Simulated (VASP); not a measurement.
Write the native input for VASP 6.6.1 that does the following.

* Task: single point
* Functional: r2SCAN
* Potentials or basis: VASP PAW PBE potentials, release 64 (Ir, Pt)
* Cutoff: 550 eV
* k mesh: 8 × 8 × 4
* Occupations: gaussian, width 0.1 eV
* Spin: no spin polarisation
* Dipole correction: no
* Further INCAR settings: ALGO = Normal; EDIFF = 1e-06; NBANDS = 42

Ir4Pt3:

```
Ir Pt
1.0
     3.69021    0.00000    0.00000
     0.00000    3.69021    0.00000
     0.00000    0.00000    8.99717
Ir Pt
4 3
Direct
  0.00000 0.50000 0.78661
  0.50000 0.00000 0.78661
  0.00000 0.50000 0.21339
  0.50000 0.00000 0.21339
  0.00000 0.50000 0.50000
  0.50000 0.00000 0.50000
  0.00000 0.00000 0.00000
```

The input as run:

POSCAR

```
Ir4Pt3
1.0
    3.6902127336      0.0000000000      0.0000000000
    0.0000000000      3.6902127336      0.0000000000
    0.0000000000      0.0000000000      8.9971743934
Ir Pt
4 3
Direct
    0.0000000000      0.5000000000      0.7866092528
    0.5000000000      0.0000000000      0.7866092528
    0.0000000000      0.5000000000      0.2133907472
    0.5000000000      0.0000000000      0.2133907472
    0.0000000000      0.5000000000      0.5000000000
    0.5000000000      0.0000000000      0.5000000000
    0.0000000000      0.0000000000      0.0000000000
```

INCAR.step1

```
SYSTEM = Ir4Pt3
  PREC = Accurate
  ENCUT = 550
  ISMEAR = 0
  SIGMA = 0.1
  LREAL = .False.
  LASPH = .True.
  NELM = 120
  NBANDS = 42
  GGA = PE
  ALGO = Normal
  EDIFF = 1E-5
  LWAVE = .True.
  LCHARG = .False.
  GGA_COMPAT = .False.
```

INCAR.step2

```
SYSTEM = Ir4Pt3
  PREC = Accurate
  ENCUT = 550
  EDIFF = 1E-6
  ISMEAR = 0
  SIGMA = 0.1
  LREAL = .False.
  LASPH = .True.
  NELM = 120
  ALGO = Normal
  ISIF = 2
  LWAVE = .False.
  LCHARG = .False.
  METAGGA = R2SCAN
  LMIXTAU = .True.
  NBANDS = 42
  ISTART = 1
  GGA_COMPAT = .False.
```

KPOINTS

```
regular mesh
0
Gamma
  8 8 4
  0 0 0
```

Potentials or basis: VASP PAW PBE potentials, release 64 (Ir, Pt).

Command:

```console
$ cat potpaw_PBE.64/Ir/POTCAR potpaw_PBE.64/Pt/POTCAR > POTCAR
$ cp INCAR.step1 INCAR
$ mpirun -np 1 vasp_std > vasp.out
$ cp INCAR.step2 INCAR
$ mpirun -np 1 vasp_std > vasp.out
```

It gave:

```yaml
Pressure: -4.3 GPa
Largest_force: 0.013 eV/Å
Band_gap_on_the_k_mesh: zero (bands 33 and 34 overlap by 2.18 eV)
```

Caveat: the cell stands under tension; the PAW data sets were made with another functional, which shifts forces and pressure a little; spin-orbit coupling is left out, which moves the levels of the heavy elements.

Wall time 20 min on 1 thread of Oxide Virtual Turin-like Processor, on a shared host, peak memory 0.34 GiB.
